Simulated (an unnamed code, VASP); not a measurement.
## Sr in VASP and in the unnamed code

Contents of POSCAR:

```
Sr
1.0
    0.0000000000      4.8379371030      4.8379371030
    4.8379371030      0.0000000000      4.8379371030
    4.8379371030      4.8379371030      0.0000000000
Sr
2
Direct
    0.5000000000      0.5000000000      0.5000000000
    0.7500000000      0.7500000000      0.7500000000
```

File INCAR.step1:

```
SYSTEM = Sr
ALGO = Normal
EDIFF = 1E-5
EDIFFG = -0.005
ENCUT = 550
GGA = PE
GGA_COMPAT = .False.
IBRION = 2
ISIF = 3
ISMEAR = 0
LASPH = .True.
LCHARG = .False.
LREAL = .False.
LWAVE = .True.
NELM = 120
NELMIN = 4
NSW = 100
PREC = Accurate
SIGMA = 0.1
```

Contents of INCAR.step2:

```
SYSTEM = Sr
ALGO = Normal
EDIFF = 1E-7
EDIFFG = -0.01
ENCUT = 550
GGA_COMPAT = .False.
IBRION = 2
ISIF = 3
ISMEAR = 0
ISTART = 1
LASPH = .True.
LCHARG = .False.
LMIXTAU = .True.
LREAL = .False.
LWAVE = .False.
METAGGA = R2SCAN
NELM = 120
NELMIN = 4
NSW = 100
PREC = Accurate
SIGMA = 0.1
```

Contents of KPOINTS:

```
k-points
0
Gamma
  10 10 10
  0 0 0
```

Input for the unnamed code:

```yaml
crystal:
  lattice:
    - [0.0, 4.837937103, 4.837937103]
    - [4.837937103, 0.0, 4.837937103]
    - [4.837937103, 4.837937103, 0.0]
  atoms:
    - { symbol: Sr, position: [0.5, 0.5, 0.5] }
    - { symbol: Sr, position: [0.75, 0.75, 0.75] }
basis:
  ecutwfc: 500
kpoints:
  mp_grid: { grid: [10, 10, 10] }
hamiltonian:
  xc: r2scan
scf:
  occupations: { method: gaussian, width: 0.1 }
output:
  forces: true
  stress: true
  eigenvalues: true
relax:
  adjacent_minimum: "off"
  f_tol: 0.01
  max_steps: 80
  cell: { stress_tol: 0.05 }
```

Alike in both runs: task relaxation of cell and atoms; functional r2SCAN; k mesh 10 × 10 × 10; occupations gaussian, width 0.1 eV; no spin polarisation.

|  | VASP | unnamed code |
| --- | --- | --- |
| version | VASP 6.6.1 | unnamed code |
| potentials or method | VASP PAW PBE potentials, release 64 (Sr_sv) | scalar-relativistic, plane waves, PAW |
| plane-wave cutoff (eV) | 550 | 500 |
| valence electrons in the cell | 20 | 20 |

VASP gave:

```
gap on the k mesh at the Fermi level, each at its own relaxed structure (eV)  : none
relaxed volume (Å³/atom)                                                      : 114.51
relaxed length of the cell vector where the two differ most in proportion (Å) : 6.867
```

Question: Estimate the unnamed code's values.

Answer: gap on the k mesh at the Fermi level, each at its own relaxed structure (eV): none; relaxed volume (Å³/atom): 113.23; relaxed length of the cell vector where the two differ most in proportion (Å): 6.842.

VASP's potentials were made for PBE, not for r2SCAN. A gap of «none» marks a metal or a gap that the smearing closes.
